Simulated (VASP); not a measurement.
# TaN (P-6m2) in VASP: a series of runs

Runs on TaN. Level: PBEsol. Tasks: single point.

Everything below comes from runs of VASP 6.6.1. Logs are shortened: lines on timing, memory, paths and dates and some standing lists are left out, and cuts for length are marked.

## Step 1: The cell of the first run

The structure is hexagonal, space group P-6m2 (No. 187). Conventional cell: a = 2.997 Å, b = 2.997 Å, c = 2.883 Å, α = 90.00°, β = 90.00°, γ = 120.00°. Ta (site symmetry -6m2) has 6 N at 2.25 Å and 8 Ta at 2.88 to 3.00 Å within 3.0 Å. Within 3.0 Å of N (site symmetry -6m2) lie 6 Ta at 2.25 Å and 8 N at 2.88 to 3.00 Å.

## Step 2: Single point, PBEsol (equal xx and yy strain of +2 %)

INCAR reads:

```
SYSTEM = TaN
ALGO = Normal ; EDIFF = 1E-6
ENCUT = 600 ; GGA = PS
GGA_COMPAT = .False. ; ISIF = 2
ISMEAR = -1 ; LASPH = .True.
LCHARG = .False. ; LREAL = .False.
LWAVE = .False. ; NBANDS = 15
NELM = 120 ; PREC = Accurate
SIGMA = 0.02
```

KPOINTS reads:

```
k-points
0
Gamma
  12 12 10
  0 0 0
```

POSCAR reads:

```
TaN
1.0
    2.9967588356      0.0000000000      0.0000000000
   -1.4983794178      2.5952692806      0.0000000000
    0.0000000000      0.0000000000      2.8830000000
Ta N
1 1
Direct
    0.3333333333      0.6666666667      0.5000000000
    0.0000000000      0.0000000000      0.0000000000
```

Potentials or basis: VASP PAW PBE potentials, release 64 (Ta_pv, N).

Command:

```
$ cat potpaw_PBE.64/Ta_pv/POTCAR potpaw_PBE.64/N/POTCAR > POTCAR
$ mpirun -np 1 vasp_std > vasp.out
```

OUTCAR:

```text
SYSTEM = TaN
   EDIFF = 1E-6
   ENCUT = 600
   GGA = PS
   ISIF = 2
   ISMEAR = -1
   LASPH = .True.
   LREAL = .False.
   NELM = 120
   PREC = Accurate

 ion  position               nearest neighbor table
   1  0.333  0.667  0.500-   2 2.25   2 2.25   2 2.25   2 2.25   2 2.25   2 2.25
   2  0.000  0.000  0.000-   1 2.25   1 2.25   1 2.25   1 2.25   1 2.25   1 2.25

  LATTYP: Found a hexagonal cell.
 ALAT       =     2.9967588356
 C/A-ratio  =     0.9620393759

  Lattice vectors:

 A1 = (   2.9967588356,   0.0000000000,   0.0000000000)
 A2 = (  -1.4983794178,   2.5952692806,   0.0000000000)
 A3 = (   0.0000000000,   0.0000000000,   2.8830000000)

Analysis of symmetry for initial positions (statically):
=====================================================================
 Subroutine PRICEL returns:
 Original cell was already a primitive cell.

 Routine SETGRP: Setting up the symmetry group for a
 hexagonal supercell.

 Subroutine GETGRP returns: Found 12 space group operations
 (whereof 12 operations were pure point group operations)
 out of a pool of 24 trial point group operations.

The static configuration has the point symmetry D_3h.

Analysis of symmetry for dynamics (positions and initial velocities):
=====================================================================
 Subroutine PRICEL returns:
 Original cell was already a primitive cell.

 Routine SETGRP: Setting up the symmetry group for a
 hexagonal supercell.

 Subroutine GETGRP returns: Found 12 space group operations
 (whereof 12 operations were pure point group operations)
 out of a pool of 24 trial point group operations.

The dynamic configuration has the point symmetry D_3h.

 Subroutine INISYM returns: Found 12 space group operations
 (whereof 12 operations are pure point group operations),
 and found     1 'primitive' translations

----------------------------------------------------------------------------------------

                                     Primitive cell

  volume of cell :      22.4222

  direct lattice vectors                    reciprocal lattice vectors
     2.996758836  0.000000000  0.000000000     0.333693852  0.192658235  0.000000000
    -1.498379418  2.595269281  0.000000000     0.000000000  0.385316471  0.000000000
     0.000000000  0.000000000  2.883000000     0.000000000  0.000000000  0.346860909

  length of vectors
     2.996758836  2.996758836  2.883000000     0.385316471  0.385316471  0.346860909

  position of ions in fractional coordinates (direct lattice)
     0.333333333  0.666666667  0.500000000
     0.000000000  0.000000000  0.000000000

  ion indices of the primitive-cell ions
   primitive index   ion index
                 1           1
                 2           2

----------------------------------------------------------------------------------------

 KPOINTS: k-points

Automatic generation of k-mesh.
 Grid dimensions read from file:
 generate k-points for:   12   12   10

 Generating k-lattice:

  Cartesian coordinates                     Fractional coordinates (reciprocal lattice)
     0.027807821  0.016054853  0.000000000     0.083333333  0.000000000  0.000000000
     0.000000000  0.032109706  0.000000000     0.000000000  0.083333333  0.000000000
     0.000000000  0.000000000  0.034686091     0.000000000  0.000000000  0.100000000

  Length of vectors
     0.032109706  0.032109706  0.034686091

  Shift w.r.t. Gamma in fractional coordinates (k-lattice)
     0.000000000  0.000000000  0.000000000

 Subroutine IBZKPT returns following result:
 ===========================================

 Found    114 irreducible k-points:

 Following reciprocal coordinates:
            Coordinates               Weight
  0.000000  0.000000  0.000000      1.000000
  0.083333 -0.000000  0.000000      6.000000
  0.166667  0.000000  0.000000      6.000000
  0.250000  0.000000  0.000000      6.000000
  0.333333  0.000000  0.000000      6.000000
  0.416667  0.000000  0.000000      6.000000
[... 16 lines left out ...]
  0.250000  0.000000  0.100000     12.000000
  0.333333  0.000000  0.100000     12.000000
 [... further k-points ...]
   k-points           NKPTS =    114   k-points in BZ     NKDIM =    114   number of bands    NBANDS=     15
   number of dos      NEDOS =    301   number of ions     NIONS =      2
   total plane-waves  NPLWV =  13824
   dimension x,y,z NGX =    24 NGY =   24 NGZ =   24
   dimension x,y,z NGXF=    48 NGYF=   48 NGZF=   48
   ions per type =               1   1
   NGX,Y,Z   is equivalent  to a cutoff of  13.31, 13.31, 13.84 a.u.
   NGXF,Y,Z  is equivalent  to a cutoff of  26.63, 26.63, 27.68 a.u.
 SYSTEM =  TaN
   PREC   = accura    normal or accurate (medium, high low for compatibility)
   ISTART =      0    job   : 0-new  1-cont  2-samecut
   ICHARG =      2    charge: 1-file 2-atom 10-const
   ISPIN  =      1    spin polarized calculation?
   LNONCOLLINEAR =      F non collinear calculations
   LSORBIT =      F    spin-orbit coupling
   LASPH  =      T    aspherical Exc in radial PAW
   ENCUT  =  600.0 eV  44.10 Ry    6.64 a.u.   5.99  5.99  5.76*2*pi/ulx,y,z
   NELM   =    120;   NELMIN=  2; NELMDL= -5     # of ELM steps
   EDIFF  = 0.1E-05   stopping-criterion for ELM
   LREAL  =      F    real-space projection
   EDIFFG = 0.1E-04   stopping-criterion for IOM
   NSW    =      0    number of steps for IOM
   IBRION =     -1    ionic relax: 0-MD 1-quasi-New 2-CG
   NFREE  =      0    steps in history (QN), initial steepest desc. (CG)
   ISIF   =      2    stress and relaxation
   ISYM   =      2    0-nonsym 1-usesym 2-fastsym
   POTIM  = 0.5000    time-step for ionic-motion
   TEBEG  =    0.0;   TEEND  =   0.0 temperature during run
   PSTRESS=    0.0 pullay stress
   NELECT =      16.0000    total number of electrons
   NUPDOWN=      -1.0000    fix difference up-down
   EMIN   =  10.00;   EMAX   =-10.00  energy-range for DOS
   EFERMI =   0.00;   METHOD = LEGACY
   ISMEAR =    -1;   SIGMA  =   0.02  broadening in eV -4-tet -1-fermi 0-gaus
   EFERMI_NEDOS =   21; number of points for ismear=-14 and -15
   IALGO  =     38    algorithm
   IMIX   =      4    mixing-type and parameters
     AMIX     =   0.40;   BMIX     =  1.00
     AMIX_MAG =   1.60;   BMIX_MAG =  1.00
  volume/ion in A,a.u.               =      11.21        75.66
  Fermi-wavevector in a.u.,A,eV,Ry     =   1.462924  2.764526 29.118477  2.140148
  Thomas-Fermi vector in A             =   2.579080
   LORBIT       =      0    0 simple, 1 ext, 2 COOP (PROOUT), +10 PAW based schemes
   GGA     = PS    functional components
   LHFCALC =     F    Hartree Fock is set to
   AEXX    =    0.0000 exact exchange contribution
   IVDW    =     0    specifies the selected vdW correction
   LEPSILON=     F    determine dielectric tensor
   LRPA    =     F    only Hartree local field effects (RPA)
 non-spin polarized calculation
  energy-cutoff  :      600.00
  volume of cell :       22.42
 maximum number of plane-waves:       774
 NGX is ok and might be reduce to    24

 number of electron      15.9999998 magnetization

 Free energy of the ion-electron system (eV)
  ---------------------------------------------------
  ext. energy  EPLUGINS =         0.00000000
  ---------------------------------------------------
  free energy    TOTEN  =       -23.74069700 eV

  energy without entropy =      -23.74062018  energy(sigma->0) =      -23.74065859

 E-fermi :   7.7691     XC(G=0): -13.2868

 val. band max:        7.6739208401   @ k =   0.0000   0.0000   0.4000
 cond. band min:       7.7771713593   @ k =   0.3333   0.3333   0.0000
 fundamental gap:      0.1032505192
 Fermi energy:         7.7690804505

 k-point     1 :       0.0000    0.0000    0.0000
  band No.  band energies     occupation
      1     -27.1550      2.00000
      2     -26.9777      2.00000
      3     -26.9777      2.00000
      4      -9.7717      2.00000
      5       3.1469      2.00000
      6       3.1469      2.00000
      7       3.6893      2.00000
      8       4.9524      2.00000
      9       9.4565      0.00000
     10      11.2115      0.00000
     11      11.2115      0.00000
     12      11.4876      0.00000
     13      11.4876      0.00000
     14      20.4667      0.00000
     15      20.9713      0.00000

 k-point     2 :       0.0833   -0.0000    0.0000
  band No.  band energies     occupation
      1     -27.1474      2.00000
      2     -27.0394      2.00000
      3     -26.9910      2.00000
      4      -9.6388      2.00000
      5       2.7317      2.00000
      6       3.2490      2.00000
      7       3.8700      2.00000
      8       4.7619      2.00000
      9       9.9603      0.00000
     10      10.9309      0.00000
     11      11.2259      0.00000
     12      11.4222      0.00000
     13      11.6716      0.00000
     14      20.4281      0.00000
     15      20.9624      0.00000

 k-point     3 :       0.1667    0.0000    0.0000
  band No.  band energies     occupation
      1     -27.2047      2.00000
      2     -27.1266      2.00000
      3     -27.0272      2.00000
      4      -9.2711      2.00000
      5       1.8643      2.00000
      6       3.5224      2.00000
      7       4.2752      2.00000
      8       4.2964      2.00000
      9      10.2351      0.00000
     10      11.2029      0.00000
     11      11.2486      0.00000
     12      11.3064      0.00000
     13      12.0848      0.00000
     14      20.3685      0.00000
     15      20.9506      0.00000
[... 343 lines left out ...]
 k-point    23 :       0.2500    0.0000    0.1000
  band No.  band energies     occupation
      1     -27.4126      2.00000
      2     -27.1824      2.00000
      3     -27.0677      2.00000
      4      -8.6354      2.00000
      5       1.0539      2.00000
      6       3.1694      2.00000
      7       3.8055      2.00000
      8       5.1106      2.00000
      9       9.9571      0.00000
     10      10.2053      0.00000
     11      11.6962      0.00000
     12      12.3811      0.00000
     13      13.4441      0.00000
     14      20.1975      0.00000
     15      20.9403      0.00000

 k-point    24 :       0.3333    0.0000    0.1000
  band No.  band energies     occupation
      1     -27.6204      2.00000
      2     -27.1518      2.00000
      3     -27.1158      2.00000
      4      -8.1456      2.00000
      5       0.2952      2.00000
      6       2.9278      2.00000
      7       4.0221      2.00000
      8       5.0898      2.00000
      9      10.2274      0.00000
     10      10.4990      0.00000
     11      12.0135      0.00000
     12      12.4661      0.00000
     13      14.3759      0.00000
     14      20.2766      0.00000
     15      20.9472      0.00000

 [... further k-points ...]

------------------------ aborting loop because EDIFF is reached ----------------------------------------

  FORCE on cell =-STRESS in cart. coord.  units (eV):
  Direction    XX          YY          ZZ          XY          YZ          ZX
  --------------------------------------------------------------------------------------
  -------------------------------------------------------------------------------------
  Total       -2.7451531     -2.7451531     -1.3283608      0.0000000     -0.0000000      0.0000000
  in kB     -196.1545098   -196.1545098    -94.9178205      0.0000000     -0.0000000      0.0000000
  external PRESSURE =    -162.4089467 kB  Pullay stress =       0.0000000 kB

 VOLUME and BASIS-vectors are now :
 -----------------------------------------------------------------------------
  energy-cutoff  :      600.00
  volume of cell :       22.42
      direct lattice vectors                 reciprocal lattice vectors
     2.996758836  0.000000000  0.000000000     0.333693852  0.192658235  0.000000000
    -1.498379418  2.595269281  0.000000000     0.000000000  0.385316471  0.000000000
     0.000000000  0.000000000  2.883000000     0.000000000  0.000000000  0.346860909

 POSITION                                       TOTAL-FORCE (eV/Angst)
 -----------------------------------------------------------------------------------
     -0.00000      1.73018      1.44150        -0.000000     -0.000000      0.000000
      0.00000      0.00000      0.00000         0.000000      0.000000      0.000000
 -----------------------------------------------------------------------------------
    total drift:                                0.000000     -0.000000     -0.000000

  FREE ENERGIE OF THE ION-ELECTRON SYSTEM (eV)
  ---------------------------------------------------
  free  energy   TOTEN  =       -23.7406970044 eV

  energy  without entropy=      -23.7406201759  energy(sigma->0) =      -23.74065859
```

Run time: 44 s. Hardware: 1 thread of Intel Xeon (Emerald Rapids), shared host; peak memory 0.17 GiB.

What came out:

| Property | Result |
| --- | --- |
| Free energy | -23.7407 eV |
| Pressure | -16.2 GPa |
| Band gap on the k mesh | zero (bands 8 and 9 overlap by 0.42 eV) |

Stress tensor (GPa, compression positive):
```
-19.62   0.00   0.00
  0.00 -19.62   0.00
  0.00   0.00  -9.49
```

Caveat: the cell differs from its parent crystal (equal xx and yy strain of +2 %); the stress differs along the axes, from -20 to -9 GPa; the PAW data sets were made with another functional, which shifts forces and pressure a little; spin-orbit coupling is left out, which moves the levels of the heavy elements.

## Step 3: Single point, PBEsol (zz strain of -3 %)

INCAR reads:

```
SYSTEM = TaN
ALGO     = Normal         ! electronic algorithm
EDIFF    = 1E-6           ! SCF threshold, eV
ENCUT    = 600            ! plane-wave cutoff, eV
GGA      = PS             ! functional
GGA_COMPAT= .FALSE.      
ISIF     = 2              ! what is computed and relaxed
ISMEAR   = -1             ! smearing method
LASPH    = .TRUE.         ! aspherical terms in the spheres
LCHARG   = .FALSE.        ! write CHGCAR
LREAL    = .FALSE.        ! projectors in reciprocal space
LWAVE    = .FALSE.        ! write WAVECAR
NBANDS   = 15             ! bands
NELM     = 120            ! most SCF steps
PREC     = Accurate       ! precision mode
SIGMA    = 0.02           ! smearing width, eV
```

KPOINTS reads:

```
k-points
0
G
  12 12 10
  0 0 0
```

POSCAR reads:

```
TaN
1.0
    2.9379988584      0.0000000000      0.0000000000
   -1.4689994292      2.5443816477      0.0000000000
    0.0000000000      0.0000000000      2.7965100000
Ta N
1 1
Direct
    0.3333333333      0.6666666667      0.5000000000
    0.0000000000      0.0000000000      0.0000000000
```

Potentials or basis: VASP PAW PBE potentials, release 64 (Ta_pv, N).

Command:

```
$ cat potpaw_PBE.64/Ta_pv/POTCAR potpaw_PBE.64/N/POTCAR > POTCAR
$ mpirun -np 1 vasp_std > vasp.out
```

Wall time 22 s (1 thread of Intel Xeon (Emerald Rapids), shared host); peak memory 0.17 GiB.

The run converged. Its results:

```yaml
Free_energy: -23.7682 eV
Pressure: 8.3 GPa
Band_gap_on_the_k_mesh: zero (bands 8 and 9 overlap by 0.43 eV)
```

Stress tensor (GPa, compression positive):
```
 0.83  0.00  0.00
 0.00  0.83  0.00
 0.00  0.00 23.08
```

Levels at points of the mesh, in eV from the Fermi level:
```csv
k point,band 4,band 5,band 6,band 7,band 8,band 9,band 10,band 11,band 12,band 13
"(0.00, 0.00, 0.00)",-18.06,-5.00,-5.00,-4.37,-2.80,2.14,3.86,3.86,4.18,4.18
"(0.50, 0.00, 0.00)",-15.69,-8.58,-5.12,-3.68,-3.44,3.20,3.87,5.24,5.52,7.84
"(0.00, 0.00, 0.50)",-15.09,-9.61,-4.16,-4.16,-0.14,-0.14,2.91,3.11,3.11,8.22
"(0.50, 0.00, 0.50)",-16.00,-7.60,-6.33,-6.14,-0.23,4.29,5.35,6.51,7.24,10.68
```

Caveat: the cell differs from its parent crystal (zz strain of -3 %); the stress differs along the axes, from 1 to 23 GPa; the PAW data sets were made with another functional, which shifts forces and pressure a little; spin-orbit coupling is left out, which moves the levels of the heavy elements.

The gap in the log of VASP goes by the Fermi energy; the results here count the filled bands.